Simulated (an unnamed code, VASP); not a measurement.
# Cs in VASP and in the unnamed code

```
CELL_PARAMETERS angstrom
-2.88408 2.88408 2.88408
2.88408 -2.88408 2.88408
2.88408 2.88408 -2.88408
ATOMIC_POSITIONS crystal
Cs 0.00000 0.00000 0.00000
```

Alike in both runs: task single point; functional LDA; k mesh 8 × 8 × 8; occupations fermi-dirac, width 0.2 eV; no spin polarisation.

```csv
,VASP,unnamed code
version,VASP 6.6.1,unnamed code
potentials or method,"VASP PAW LDA potentials, release 64 (Cs_sv), cutoff 520 eV","plane waves (420 eV) with PAW, scalar-relativistic"
valence electrons in the cell,9,9
```

|  | VASP | unnamed code | unnamed code less VASP |
| --- | --- | --- | --- |
| pressure (GPa) | 0.0 | 0.0 | +0.01 |

LDA's correlation is that of Perdew and Zunger in VASP and of Perdew and Wang (1992) in the unnamed code.

Spin-orbit coupling is off throughout.

Time and hardware:

|  | VASP | unnamed code |
| --- | --- | --- |
| wall time | not given | 1.1 s |
| run on | 1 core | 2 threads |
| processor | Intel Xeon 6975P-C | Arm Neoverse V2 |
| launch command | `mpirun -np 1 vasp_std > vasp.out` | `dft run input.yaml --threads 2 --pin off --max-ram 5120MiB --backend cpu --events-out ev --progress --plain --runs-dir out` |

Each run was timed once on a host shared with other jobs, which can slow it. A time includes anything else that the run computed. The unnamed code was a development build.
